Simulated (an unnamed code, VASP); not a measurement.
## Two plane-wave programs on ZnO

```xyz
4
Lattice="3.2493 0.0000 0.0000 -1.6247 2.8140 0.0000 0.0000 0.0000 5.2057" Properties=species:S:1:pos:R:3 pbc="T T T"
Zn    0.0000    1.8760    2.6029
Zn    1.6247    0.9380    0.0000
O     1.6247    0.9380    1.9730
O     0.0000    1.8760    4.5759
```

Alike in both runs: task electric field gradients; functional LDA; k mesh 8 × 8 × 5; occupations fermi-dirac, width 0.02 eV; no spin polarisation.

```csv
,VASP,unnamed code
version,VASP 6.6.1,unnamed code
potentials or method,"VASP PAW LDA potentials, release 64 (Zn, O)","plane-wave PAW, scalar-relativistic"
plane-wave cutoff (eV),520,420
valence electrons in the cell,36,36
```

|  | VASP | unnamed code | unnamed code less VASP |
| --- | --- | --- | --- |
| pressure (GPa) | -6.0 | -7.3 | -1.30 |
| traceless stress, the component that is largest in VASP (GPa) | 1.20 | 1.16 | -0.041 |
| rms of the force components (eV/Å) | 0.032 | 0.029 | -0.0028 |
| size of Vzz on the site where it differs most (V/Å²) | 2.1 | 2.1 | -0.03 |

LDA's correlation is that of Perdew and Zunger in VASP and of Perdew and Wang (1992) in the unnamed code. Atom by atom the forces differ by 0.003 eV/Å (rms over components).

Time and hardware:

|  | VASP | unnamed code |
| --- | --- | --- |
| wall time | not given | 4.2 s |
| run on | 1 core | 2 threads |
| processor | Intel Xeon 8259CL | Intel Xeon at 2.6 GHz (Ice Lake) |
| launch command | `mpirun -np 1 vasp_std > vasp.out` | `dft run input.yaml --threads 2 --pin off --max-ram 3072MiB --backend cpu --events-out ev --progress --plain --runs-dir out` |

Each run was timed once on a shared host, so it is rough. A run may also have computed things that aren't shown. The unnamed code was a development build. These times show the scale of the cost.
